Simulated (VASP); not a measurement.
# InGaP2 (Immm) in VASP: single point with PBE

Aim: the single point of InGaP2 with PBE.

Everything below comes from runs of VASP 6.6.1. Logs are shortened: lines on timing, memory, paths and dates and some standing lists are left out, and cuts for length are marked.

## 1. The cell of the first run

It takes space group Immm (No. 71, orthorhombic). Conventional cell: a = 4.704 Å, b = 5.713 Å, c = 7.935 Å, α = 90.00°, β = 90.00°, γ = 90.00°. In (site symmetry mmm) has 2 Ga at 2.86 Å and 10 P at 2.90 to 3.85 Å within 3.9 Å. Ga (site symmetry mmm) has 4 P at 2.58 Å and 2 In at 2.86 Å within 3.4 Å. P (site symmetry mm2) has 1 P at 2.14 Å and 2 Ga at 2.58 Å and 1 In at 2.90 Å within 2.9 Å.

The cell was built from a structure type or drawn by symmetry, and may not be a known phase.

## 2. Single point, PBE

INCAR reads:

```
SYSTEM = InGaP2
ALGO = Normal
EDIFF = 1E-6
ENCUT = 500
GGA = PE
GGA_COMPAT = .FALSE.
ISIF = 2
ISMEAR = 0
LASPH = .TRUE.
LCHARG = .FALSE.
LREAL = .FALSE.
LWAVE = .FALSE.
NBANDS = 26
NELM = 120
PREC = Accurate
SIGMA = 0.1
```

KPOINTS reads:

```
k-points
0
G
  14 14 14
  0 0 0
```

POSCAR reads:

```
InGaP2
1.0
   -2.3522235429      2.8567351925      3.9673470355
    2.3522235429     -2.8567351925      3.9673470355
    2.3522235429      2.8567351925     -3.9673470355
In Ga P
1 1 2
Direct
    0.0000000000      0.5000000000      0.5000000000
    0.5000000000      0.5000000000      0.0000000000
    0.6350595486      0.1350595486      0.5000000000
    0.3649404514      0.8649404514      0.5000000000
```

Potentials or basis: VASP PAW PBE potentials, release 64 (In_d, Ga_d, P).

The run is started by

```
cat potpaw_PBE.64/In_d/POTCAR potpaw_PBE.64/Ga_d/POTCAR potpaw_PBE.64/P/POTCAR > POTCAR
mpirun -np 1 vasp_std > vasp.out
```

OUTCAR:

```text
SYSTEM = InGaP2
   EDIFF = 1E-6
   ENCUT = 500
   GGA = PE
   ISIF = 2
   ISMEAR = 0
   LASPH = .TRUE.
   LREAL = .FALSE.
   NELM = 120
   PREC = Accurate

 ion  position               nearest neighbor table
   1  0.000  0.500  0.500-   2 2.86   2 2.86   4 2.90   3 2.90
   2  0.500  0.500  0.000-   3 2.58   4 2.58   3 2.58   4 2.58   1 2.86   1 2.86
   3  0.635  0.135  0.500-   4 2.14   2 2.58   2 2.58   1 2.90
   4  0.365  0.865  0.500-   3 2.14   2 2.58   2 2.58   1 2.90

  LATTYP: Found a body centered orthorhombic cell.
 ALAT       =     4.7044470858
 B/A-ratio  =     1.2144828671
 C/A-ratio  =     1.6866369047

  Lattice vectors:

 A1 = (  -2.3522235429,   2.8567351925,   3.9673470355)
 A2 = (   2.3522235429,  -2.8567351925,   3.9673470355)
 A3 = (   2.3522235429,   2.8567351925,  -3.9673470355)

Analysis of symmetry for initial positions (statically):
=====================================================================
 Subroutine PRICEL returns:
 Original cell was already a primitive cell.

 Routine SETGRP: Setting up the symmetry group for a
 body centered orthorhombic supercell.

 Subroutine GETGRP returns: Found  8 space group operations
 (whereof  8 operations were pure point group operations)
 out of a pool of  8 trial point group operations.

The static configuration has the point symmetry D_2h.

Analysis of symmetry for dynamics (positions and initial velocities):
=====================================================================
 Subroutine PRICEL returns:
 Original cell was already a primitive cell.

 Routine SETGRP: Setting up the symmetry group for a
 body centered orthorhombic supercell.

 Subroutine GETGRP returns: Found  8 space group operations
 (whereof  8 operations were pure point group operations)
 out of a pool of  8 trial point group operations.

The dynamic configuration has the point symmetry D_2h.

 Subroutine INISYM returns: Found  8 space group operations
 (whereof  8 operations are pure point group operations),
 and found     1 'primitive' translations

----------------------------------------------------------------------------------------

                                     Primitive cell

  volume of cell :     106.6372

  direct lattice vectors                    reciprocal lattice vectors
    -2.352223543  2.856735192  3.967347036     0.000000000  0.175024973  0.126028804
     2.352223543 -2.856735192  3.967347036     0.212564831  0.000000000  0.126028804
     2.352223543  2.856735192 -3.967347036     0.212564831  0.175024973  0.000000000

  length of vectors
     5.425286541  5.425286541  5.425286541     0.215678002  0.247117516  0.275349866

  position of ions in fractional coordinates (direct lattice)
     0.000000000  0.500000000  0.500000000
     0.500000000  0.500000000  0.000000000
     0.635059549  0.135059549  0.500000000
     0.364940451  0.864940451  0.500000000

  ion indices of the primitive-cell ions
   primitive index   ion index
                 1           1
                 2           2
                 3           3
                 4           4

----------------------------------------------------------------------------------------

 KPOINTS: k-points

Automatic generation of k-mesh.
 Grid dimensions read from file:
 generate k-points for:   14   14   14

 Generating k-lattice:

  Cartesian coordinates                     Fractional coordinates (reciprocal lattice)
     0.000000000  0.012501784  0.009002057     0.071428571 -0.000000000  0.000000000
     0.015183202  0.000000000  0.009002057    -0.000000000  0.071428571  0.000000000
     0.015183202  0.012501784  0.000000000     0.000000000  0.000000000  0.071428571

  Length of vectors
     0.015405572  0.017651251  0.019667848

  Shift w.r.t. Gamma in fractional coordinates (k-lattice)
     0.000000000  0.000000000  0.000000000

 Subroutine IBZKPT returns following result:
 ===========================================

 Found    428 irreducible k-points:

 Following reciprocal coordinates:
            Coordinates               Weight
  0.000000  0.000000  0.000000      1.000000
  0.071429  0.000000 -0.000000      4.000000
  0.142857  0.000000 -0.000000      4.000000
  0.214286  0.000000  0.000000      4.000000
  0.285714  0.000000 -0.000000      4.000000
  0.357143  0.000000 -0.000000      4.000000
[... 16 lines left out ...]
  0.000000  0.142857 -0.000000      4.000000
  0.071429  0.142857 -0.000000      8.000000
 [... further k-points ...]
   k-points           NKPTS =    428   k-points in BZ     NKDIM =    428   number of bands    NBANDS=     26
   number of dos      NEDOS =    301   number of ions     NIONS =      4
   total plane-waves  NPLWV =  64000
   dimension x,y,z NGX =    40 NGY =   40 NGZ =   40
   dimension x,y,z NGXF=    80 NGYF=   80 NGZF=   80
   ions per type =               1   1   2
   NGX,Y,Z   is equivalent  to a cutoff of  12.26, 12.26, 12.26 a.u.
   NGXF,Y,Z  is equivalent  to a cutoff of  24.51, 24.51, 24.51 a.u.
 SYSTEM =  InGaP2
   PREC   = accura    normal or accurate (medium, high low for compatibility)
   ISTART =      0    job   : 0-new  1-cont  2-samecut
   ICHARG =      2    charge: 1-file 2-atom 10-const
   ISPIN  =      1    spin polarized calculation?
   LNONCOLLINEAR =      F non collinear calculations
   LSORBIT =      F    spin-orbit coupling
   LASPH  =      T    aspherical Exc in radial PAW
   ENCUT  =  500.0 eV  36.75 Ry    6.06 a.u.   9.89  9.89  9.89*2*pi/ulx,y,z
   NELM   =    120;   NELMIN=  2; NELMDL= -5     # of ELM steps
   EDIFF  = 0.1E-05   stopping-criterion for ELM
   LREAL  =      F    real-space projection
   EDIFFG = 0.1E-04   stopping-criterion for IOM
   NSW    =      0    number of steps for IOM
   IBRION =     -1    ionic relax: 0-MD 1-quasi-New 2-CG
   NFREE  =      0    steps in history (QN), initial steepest desc. (CG)
   ISIF   =      2    stress and relaxation
   ISYM   =      2    0-nonsym 1-usesym 2-fastsym
   POTIM  = 0.5000    time-step for ionic-motion
   TEBEG  =    0.0;   TEEND  =   0.0 temperature during run
   PSTRESS=    0.0 pullay stress
   NELECT =      36.0000    total number of electrons
   NUPDOWN=      -1.0000    fix difference up-down
   EMIN   =  10.00;   EMAX   =-10.00  energy-range for DOS
   EFERMI =   0.00;   METHOD = LEGACY
   ISMEAR =     0;   SIGMA  =   0.10  broadening in eV -4-tet -1-fermi 0-gaus
   EFERMI_NEDOS =   21; number of points for ismear=-14 and -15
   IALGO  =     38    algorithm
   IMIX   =      4    mixing-type and parameters
     AMIX     =   0.40;   BMIX     =  1.00
     AMIX_MAG =   1.60;   BMIX_MAG =  1.00
  volume/ion in A,a.u.               =      26.66       179.91
  Fermi-wavevector in a.u.,A,eV,Ry     =   1.139916  2.154128 17.679517  1.299408
  Thomas-Fermi vector in A             =   2.276619
   LORBIT       =      0    0 simple, 1 ext, 2 COOP (PROOUT), +10 PAW based schemes
   GGA     = PE    functional components
   LHFCALC =     F    Hartree Fock is set to
   AEXX    =    0.0000 exact exchange contribution
   IVDW    =     0    specifies the selected vdW correction
   LEPSILON=     F    determine dielectric tensor
   LRPA    =     F    only Hartree local field effects (RPA)
 non-spin polarized calculation
 Gauss-broadening in eV      SIGMA  =   0.10
  energy-cutoff  :      500.00
  volume of cell :      106.64
 maximum number of plane-waves:      2732
   NGX = 19   NGY = 19   NGZ = 19

 number of electron      35.9999990 magnetization

 Free energy of the ion-electron system (eV)
  ---------------------------------------------------
  ext. energy  EPLUGINS =         0.00000000
  ---------------------------------------------------
  free energy    TOTEN  =       -14.42596997 eV

  energy without entropy =      -14.41588825  energy(sigma->0) =      -14.42092911

 E-fermi :   4.0158     XC(G=0):  -8.9332

 val. band max:        4.0139349342   @ k =   0.0000   0.0000   0.0000
 cond. band min:       4.0187738031   @ k =   0.5000   0.5000   0.1429
 fundamental gap:      0.0048388689
 Fermi energy:         4.0158114401

 k-point     1 :       0.0000    0.0000    0.0000
  band No.  band energies     occupation
      1     -10.9890      2.00000
      2     -10.7870      2.00000
      3     -10.7595      2.00000
      4     -10.7386      2.00000
      5     -10.7091      2.00000
      6     -10.6222      2.00000
[... 18 lines left out ...]
     25       9.4244      0.00000
     26      12.7521      0.00000

 k-point     2 :       0.0714    0.0000   -0.0000
  band No.  band energies     occupation
      1     -10.9843      2.00000
      2     -10.7855      2.00000
      3     -10.7572      2.00000
      4     -10.7364      2.00000
      5     -10.7089      2.00000
      6     -10.6221      2.00000
[... 18 lines left out ...]
     25       9.5141      0.00000
     26      12.6756      0.00000

 k-point     3 :       0.1429    0.0000   -0.0000
  band No.  band energies     occupation
      1     -10.9711      2.00000
      2     -10.7808      2.00000
      3     -10.7505      2.00000
      4     -10.7302      2.00000
      5     -10.7082      2.00000
      6     -10.6217      2.00000
[... 18 lines left out ...]
     25       9.7754      0.00000
     26      12.1117      0.00000

 k-point     4 :       0.2143    0.0000    0.0000
  band No.  band energies     occupation
      1     -10.9516      2.00000
      2     -10.7718      2.00000
      3     -10.7402      2.00000
      4     -10.7206      2.00000
      5     -10.7072      2.00000
      6     -10.6213      2.00000
[... 18 lines left out ...]
     25      10.3011      0.00000
     26      11.2382      0.00000
[... 496 lines left out ...]
      1     -10.9817      2.00000
      2     -10.7818      2.00000
      3     -10.7575      2.00000
      4     -10.7364      2.00000
      5     -10.7098      2.00000
      6     -10.6219      2.00000
[... 18 lines left out ...]
     25       9.9090      0.00000
     26      12.4812      0.00000

 k-point    23 :       0.0000    0.1429   -0.0000
  band No.  band energies     occupation
      1     -10.9774      2.00000
      2     -10.7729      2.00000
      3     -10.7607      2.00000
      4     -10.7378      2.00000
      5     -10.7120      2.00000
      6     -10.6201      2.00000
[... 18 lines left out ...]
     25      10.5134      0.00000
     26      11.4242      0.00000

 k-point    24 :       0.0714    0.1429   -0.0000
  band No.  band energies     occupation
      1     -10.9713      2.00000
      2     -10.7725      2.00000
      3     -10.7583      2.00000
      4     -10.7354      2.00000
      5     -10.7117      2.00000
      6     -10.6192      2.00000
[... 18 lines left out ...]
     25      10.7754      0.00000
     26      10.8868      0.00000

 [... further k-points ...]

------------------------ aborting loop because EDIFF is reached ----------------------------------------

  FORCE on cell =-STRESS in cart. coord.  units (eV):
  Direction    XX          YY          ZZ          XY          YZ          ZX
  --------------------------------------------------------------------------------------
  -------------------------------------------------------------------------------------
  Total       -0.0081895     -0.0032714     -0.0853610      0.0000000      0.0000000      0.0000000
  in kB       -0.1230430     -0.0491514     -1.2825120      0.0000000      0.0000000      0.0000000
  external PRESSURE =      -0.4849021 kB  Pullay stress =       0.0000000 kB

 VOLUME and BASIS-vectors are now :
 -----------------------------------------------------------------------------
  energy-cutoff  :      500.00
  volume of cell :      106.64
      direct lattice vectors                 reciprocal lattice vectors
    -2.352223543  2.856735192  3.967347036     0.000000000  0.175024973  0.126028804
     2.352223543 -2.856735192  3.967347036     0.212564831  0.000000000  0.126028804
     2.352223543  2.856735192 -3.967347036     0.212564831  0.175024973  0.000000000

 POSITION                                       TOTAL-FORCE (eV/Angst)
 -----------------------------------------------------------------------------------
      2.35222      0.00000      0.00000        -0.000000     -0.000000     -0.000000
      0.00000      0.00000      3.96735        -0.000000     -0.000000     -0.000000
      0.00000      2.85674      1.07166         0.000000     -0.000000     -0.048293
      2.35222      0.00000      2.89569         0.000000      0.000000      0.048293
 -----------------------------------------------------------------------------------
    total drift:                               -0.000000     -0.000000      0.000000

  FREE ENERGIE OF THE ION-ELECTRON SYSTEM (eV)
  ---------------------------------------------------
  free  energy   TOTEN  =       -14.4259699658 eV

  energy  without entropy=      -14.4158882457  energy(sigma->0) =      -14.42092911
```

It took 26 min on 1 thread of Intel Xeon 6975P-C (Granite Rapids), shared host; peak memory 1.1 GiB.

What came out:

| Item | Value |
| --- | --- |
| Free energy | -14.4260 eV |
| Pressure | 0.0 GPa |
| Largest force | 0.048 eV/Å |
| Band gap on the k mesh | zero (bands 18 and 19 overlap by 1.39 eV) |

Forces on the atoms (eV/Å):
```
In   0.000  0.000  0.000
Ga   0.000  0.000  0.000
P    0.000  0.000 -0.048
P    0.000  0.000  0.048
```

Stress tensor (GPa, compression positive):
```
-0.01  0.00  0.00
 0.00  0.00  0.00
 0.00  0.00 -0.13
```

Levels at points of the mesh, in eV from the Fermi level:
| k point | band 16 | band 17 | band 18 | band 19 | band 20 | band 21 |
| --- | --- | --- | --- | --- | --- | --- |
| (0.00, 0.00, 0.00) | -3.01 | -0.77 | -0.75 | -0.40 | 0.00 | 0.41 |
| (0.50, 0.00, 0.00) | -3.91 | -1.69 | -0.18 | 0.32 | 2.47 | 2.85 |
| (0.00, 0.50, 0.00) | -2.62 | -1.87 | -1.64 | 0.85 | 1.00 | 2.85 |
| (0.50, 0.50, 0.00) | -2.31 | -1.59 | 0.72 | 1.20 | 1.31 | 2.71 |
| (0.50, 0.50, 0.50) | -2.71 | -0.80 | 0.63 | 1.28 | 1.56 | 1.62 |

Caveat: spin-orbit coupling is left out, which moves the levels of the heavy elements.
